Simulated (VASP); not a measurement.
# Ir (Fm-3m) in VASP: notebook

Runs on Ir. Level: LDA. Tasks: elastic constants.

Program: VASP 6.6.1. These are calculated values, not measurements. Logs are shortened: lines on timing, memory, paths and dates and some standing lists are left out, and cuts for length are marked.

### Step 1. The cell of the first run

Symmetry: Fm-3m, No. 225, cubic system. Conventional cell: a = 3.809 Å, b = 3.809 Å, c = 3.809 Å, α = 90.00°, β = 90.00°, γ = 90.00°. Ir (site symmetry m-3m) has 12 Ir at 2.69 Å within 3.6 Å.

### Step 2. Elastic constants, LDA

INCAR reads:

```
SYSTEM = Ir
ALGO = Normal ; EDIFF = 1E-8
ENCUT = 600 ; GGA = CA
IBRION = 6 ; ISIF = 3
ISMEAR = -1 ; LASPH = .True.
LCHARG = .False. ; LREAL = .False.
LWAVE = .False. ; NBANDS = 10
NELM = 80 ; NFREE = 2
NSW = 1 ; POTIM = 0.015
PREC = Accurate ; SIGMA = 0.1
```

KPOINTS reads:

```
k-points
0
Gamma
  24 24 24
  0 0 0
```

POSCAR reads:

```
Ir
1.0
    0.0000000000      1.9043802471      1.9043802471
    1.9043802471      0.0000000000      1.9043802471
    1.9043802471      1.9043802471      0.0000000000
Ir
1
Direct
    0.0000000000      0.0000000000      0.0000000000
```

Potentials or basis: VASP PAW LDA potentials, release 64 (Ir).

The run is started by

```bash
$ cat potpaw_LDA.64/Ir/POTCAR > POTCAR
$ mpirun -np 1 vasp_std > vasp.out
```

OUTCAR:

```text
SYSTEM = Ir
   EDIFF = 1E-8
   ENCUT = 600
   GGA = CA
   IBRION = 6
   ISIF = 3
   ISMEAR = -1
   LASPH = .True.
   LREAL = .False.
   NELM = 80
   NFREE = 2
   NSW = 1
   POTIM = 0.015
   PREC = Accurate

 ion  position               nearest neighbor table
   1  0.000  0.000  0.000-

  LATTYP: Found a face centered cubic cell.
 ALAT       =     3.8087604942

  Lattice vectors:

 A1 = (   0.0000000000,   1.9043802471,   1.9043802471)
 A2 = (   1.9043802471,   0.0000000000,   1.9043802471)
 A3 = (   1.9043802471,   1.9043802471,   0.0000000000)

Analysis of symmetry for initial positions (statically):
=====================================================================
 Subroutine PRICEL returns:
 Original cell was already a primitive cell.

 Routine SETGRP: Setting up the symmetry group for a
 face centered cubic supercell.

 Subroutine GETGRP returns: Found 48 space group operations
 (whereof 48 operations were pure point group operations)
 out of a pool of 48 trial point group operations.

The static configuration has the point symmetry O_h .

Analysis of symmetry for dynamics (positions and initial velocities):
=====================================================================
 Subroutine PRICEL returns:
 Original cell was already a primitive cell.

 Routine SETGRP: Setting up the symmetry group for a
 face centered cubic supercell.

 Subroutine GETGRP returns: Found 48 space group operations
 (whereof 48 operations were pure point group operations)
 out of a pool of 48 trial point group operations.

The dynamic configuration has the point symmetry O_h .

 Subroutine INISYM returns: Found 48 space group operations
 (whereof 48 operations are pure point group operations),
 and found     1 'primitive' translations

----------------------------------------------------------------------------------------

                                     Primitive cell

  volume of cell :      13.8131

  direct lattice vectors                    reciprocal lattice vectors
     0.000000000  1.904380247  1.904380247    -0.262552608  0.262552608  0.262552608
     1.904380247  0.000000000  1.904380247     0.262552608 -0.262552608  0.262552608
     1.904380247  1.904380247  0.000000000     0.262552608  0.262552608 -0.262552608

  length of vectors
     2.693200373  2.693200373  2.693200373     0.454754456  0.454754456  0.454754456

  position of ions in fractional coordinates (direct lattice)
     0.000000000  0.000000000  0.000000000

  ion indices of the primitive-cell ions
   primitive index   ion index
                 1           1

----------------------------------------------------------------------------------------

 KPOINTS: k-points

Automatic generation of k-mesh.
 Grid dimensions read from file:
 generate k-points for:   24   24   24

 Generating k-lattice:

  Cartesian coordinates                     Fractional coordinates (reciprocal lattice)
    -0.010939692  0.010939692  0.010939692     0.041666667  0.000000000  0.000000000
     0.010939692 -0.010939692  0.010939692     0.000000000  0.041666667  0.000000000
[... 98 lines left out ...]

 number of electron       9.0000000 magnetization

 Free energy of the ion-electron system (eV)
  ---------------------------------------------------
  ext. energy  EPLUGINS =         0.00000000
  ---------------------------------------------------
  free energy    TOTEN  =       -10.33861476 eV

  energy without entropy =      -10.30906909  energy(sigma->0) =      -10.32384192

------------------------ aborting loop because EDIFF is reached ----------------------------------------

  FORCE on cell =-STRESS in cart. coord.  units (eV):
  Direction    XX          YY          ZZ          XY          YZ          ZX
  --------------------------------------------------------------------------------------
  -------------------------------------------------------------------------------------
  Total        0.3205882      0.3205882      0.3205882      0.0000000      0.0000000     -0.0000000
  in kB       37.1849468     37.1849468     37.1849468      0.0000000      0.0000000     -0.0000000
  external PRESSURE =      37.1849468 kB  Pullay stress =       0.0000000 kB
[... 86 lines left out ...]
  FREE ENERGIE OF THE ION-ELECTRON SYSTEM (eV)
  ---------------------------------------------------
  free  energy   TOTEN  =       -10.3269072655 eV

  energy  without entropy=      -10.2980765690  energy(sigma->0) =      -10.31249192

[... ionic steps 4 to 12 ...]

--------------------------------------- Ionic step       13  -------------------------------------------

 number of electron       9.0000000 magnetization

------------------------ aborting loop because EDIFF is reached ----------------------------------------
[... 65 lines left out ...]
--------------------------------------- Ionic step       15  -------------------------------------------

 number of electron       9.0000000 magnetization

 Free energy of the ion-electron system (eV)
  ---------------------------------------------------
  ext. energy  EPLUGINS =         0.00000000
  ---------------------------------------------------
  free energy    TOTEN  =       -10.33861478 eV

  energy without entropy =      -10.30906902  energy(sigma->0) =      -10.32384190

 E-fermi :  10.7282     XC(G=0): -14.2776

 val. band max:       10.7212686780   @ k =  -0.3750   0.1667   0.0000
 cond. band min:      10.7310030393   @ k =  -0.4583   0.4167   0.0833
 fundamental gap:      0.0097343614
 Fermi energy:        10.7282241061

 k-point     1 :       0.0000    0.0000    0.0000
  band No.  band energies     occupation
      1      -0.6280      2.00000
      2       6.6756      2.00000
      3       6.6756      2.00000
      4       6.6756      2.00000
      5       9.5070      1.99999
      6       9.5070      1.99999
      7      25.0289      0.00000
      8      30.7115      0.00000
      9      30.7115      0.00000
     10      30.7115      0.00000
[... 287 lines left out ...]
 k-point    24 :       0.4583    0.0417    0.0000
  band No.  band energies     occupation
      1       2.4401      2.00000
      2       6.5482      2.00000
      3       6.6899      2.00000
      4       9.1370      2.00000
      5      11.6237      0.00026
      6      11.7430      0.00008
      7      18.8874      0.00000
      8      24.8989      0.00000
      9      30.7559      0.00000
     10      31.1207      0.00000

 [... further k-points ...]

------------------------ aborting loop because EDIFF is reached ----------------------------------------

  FORCE on cell =-STRESS in cart. coord.  units (eV):
  Direction    XX          YY          ZZ          XY          YZ          ZX
  --------------------------------------------------------------------------------------
  -------------------------------------------------------------------------------------
  Total        0.3206170      0.3206170      0.3206170      0.0000000     -0.0000000      0.0000000
  in kB       37.1882886     37.1882886     37.1882886      0.0000000     -0.0000000      0.0000000
  external PRESSURE =      37.1882886 kB  Pullay stress =       0.0000000 kB
[... 16 lines left out ...]
  FREE ENERGIE OF THE ION-ELECTRON SYSTEM (eV)
  ---------------------------------------------------
  free  energy   TOTEN  =       -10.3386147788 eV

  energy  without entropy=      -10.3090690204  energy(sigma->0) =      -10.32384190

 INTERNAL STRAIN TENSORS FROM STRAINED CELLS
 ============================================

 INTERNAL STRAIN TENSOR FOR ION    1 for displacements in x,y,z  (eV/Angst):
          X           Y           Z          XY          YZ          ZX
  --------------------------------------------------------------------------------
  x     0.00000    -0.00000     0.00000     0.00000     0.00000     0.00000
  y     0.00000     0.00000    -0.00000    -0.00000     0.00000     0.00000
  z     0.00000    -0.00000     0.00000     0.00000    -0.00000     0.00000

 INTERNAL STRAIN TENSORS FROM DISPLACED ATOMS
 ============================================

 INTERNAL STRAIN TENSOR FOR ION    1 for displacements in x,y,z  (eV/Angst):
          X           Y           Z          XY          YZ          ZX
  --------------------------------------------------------------------------------
  x     0.00000     0.00000     0.00000     0.00000     0.00000     0.00000
  y     0.00000     0.00000     0.00000     0.00000     0.00000     0.00000
  z     0.00000     0.00000     0.00000     0.00000     0.00000     0.00000

 Eigenvectors and eigenvalues of the dynamical matrix
 ----------------------------------------------------

   1 f  =    0.000000 THz     0.000000 2PiTHz    0.000000 cm-1     0.000000 meV
             X         Y         Z           dx          dy          dz
      0.000000  0.000000  0.000000     1.000000    0.000000    0.000000

   2 f  =    0.000000 THz     0.000000 2PiTHz    0.000000 cm-1     0.000000 meV
             X         Y         Z           dx          dy          dz
      0.000000  0.000000  0.000000     0.000000    1.000000    0.000000

   3 f  =    0.000000 THz     0.000000 2PiTHz    0.000000 cm-1     0.000000 meV
             X         Y         Z           dx          dy          dz
      0.000000  0.000000  0.000000     0.000000    0.000000    1.000000

--------------------------------------------------------------------------------------------------------

 ELASTIC MODULI CONTR FROM IONIC RELAXATION (kBar)
 Direction    XX          YY          ZZ          XY          YZ          ZX
 --------------------------------------------------------------------------------
 XX           0.0000      0.0000      0.0000      0.0000      0.0000      0.0000
 YY           0.0000      0.0000      0.0000      0.0000      0.0000      0.0000
 ZZ           0.0000      0.0000      0.0000      0.0000      0.0000      0.0000
 XY           0.0000      0.0000      0.0000      0.0000      0.0000      0.0000
 YZ           0.0000      0.0000      0.0000      0.0000      0.0000      0.0000
 ZX           0.0000      0.0000      0.0000      0.0000      0.0000      0.0000
 --------------------------------------------------------------------------------

 TOTAL ELASTIC MODULI (kBar)
 Direction    XX          YY          ZZ          XY          YZ          ZX
 --------------------------------------------------------------------------------
 XX        6847.3792   2843.6597   2843.6597     -0.0000      0.0000      0.0000
 YY        2843.6597   6847.3792   2843.6597      0.0000     -0.0000     -0.0000
 ZZ        2843.6597   2843.6597   6847.3792      0.0000     -0.0000      0.0000
 XY          -0.0000      0.0000      0.0000   2951.6576      0.0000     -0.0000
 YZ           0.0000     -0.0000     -0.0000      0.0000   2951.6576      0.0000
 ZX           0.0000     -0.0000      0.0000     -0.0000      0.0000   2951.6576
 --------------------------------------------------------------------------------
```

Run time: 19 min. Hardware: 1 thread of Intel Xeon Platinum 8559C (Emerald Rapids), shared host; peak memory 1.1 GiB.

What came out:

```
Elastic constants C11, C12, C44 : 688, 288, 295 GPa
Voigt bulk modulus              : 422 GPa
```

Elastic tensor in Voigt notation (GPa, in the Cartesian axes of the cell as first typed):
```
688 288 288   0   0   0
288 688 288   0   0   0
288 288 688   0   0   0
  0   0   0 295   0   0
  0   0   0   0 295   0
  0   0   0   0   0 295
```

Clamped-ion elastic tensor (GPa):
```
688 288 288   0   0   0
288 688 288   0   0   0
288 288 688   0   0   0
  0   0   0 295   0   0
  0   0   0   0 295   0
  0   0   0   0   0 295
```

Pressure term: the cell is under a pressure of 3.7 GPa, the mean of the first three numbers on the first "in kB" line of OUTCAR. By the convention of its IBRION = 6 tables, VASP leaves the pressure out of the nine constants of the upper-left block (C11, C12, …, C33). The slopes of stress against strain, which give the moduli and decide stability, include it. So 3.7 GPa was added to those nine, and the others, such as C44, are unchanged. That makes C11 688 GPa in place of 685, and the Voigt bulk modulus 422 GPa in place of 418. The table in the OUTCAR excerpt is as VASP printed it.

Caveat: the cell is under stress, which shifts elastic constants; spin-orbit coupling is left out, which moves the levels of the heavy elements.

### Step 3. Elastic constants, LDA

This run uses another cell than the first one, of 13.38 Å³/atom.

INCAR reads:

```
  PREC = Accurate
  ENCUT = 600
  EDIFF = 1E-8
  ISMEAR = -1
  SIGMA = 0.1
  LREAL = F
  LASPH = T
  NELM = 60
  ALGO = Normal
  ISIF = 3
  LWAVE = F
  LCHARG = F
  GGA = CA
  IBRION = 6
  NFREE = 2
  POTIM = 0.015
  NSW = 1
```

KPOINTS reads:

```
Automatic mesh
0
Gamma
  24 24 24
```

POSCAR reads:

```
Ir
1.0
    0.0000000000      1.8843931462      1.8843931462
    1.8843931462      0.0000000000      1.8843931462
    1.8843931462      1.8843931462      0.0000000000
Ir
1
Direct
    0.0000000000      0.0000000000      0.0000000000
```

Potentials or basis: VASP PAW LDA potentials, release 64 (Ir).

The run is started by

```bash
$ cat potpaw_LDA.64/Ir/POTCAR > POTCAR
$ mpirun -np 1 vasp_std > vasp.out
```

Run time: 14 min. Hardware: 1 thread of Intel Xeon 6975P-C (Granite Rapids), shared host; peak memory 0.89 GiB.

The run converged. Its results:

```yaml
Elastic_constants_C11_C12_C44: 784, 346, 334 GPa
Voigt_bulk_modulus: 492 GPa
```

Elastic tensor in Voigt notation (GPa, in the Cartesian axes of the cell as first typed):
```
784 346 346   0   0   0
346 784 346   0   0   0
346 346 784   0   0   0
  0   0   0 334   0   0
  0   0   0   0 334   0
  0   0   0   0   0 334
```

Clamped-ion elastic tensor (GPa):
```
784 346 346   0   0   0
346 784 346   0   0   0
346 346 784   0   0   0
  0   0   0 334   0   0
  0   0   0   0 334   0
  0   0   0   0   0 334
```

Pressure term: here the cell is under a pressure of 18.1 GPa, so 18.1 GPa was added to the nine constants of the upper-left block (C11, C12, …, C33). That makes C11 784 GPa in place of 766, and the Voigt bulk modulus 492 GPa in place of 474.

Caveat: the cell is under stress, which shifts elastic constants; spin-orbit coupling is left out, which moves the levels of the heavy elements.
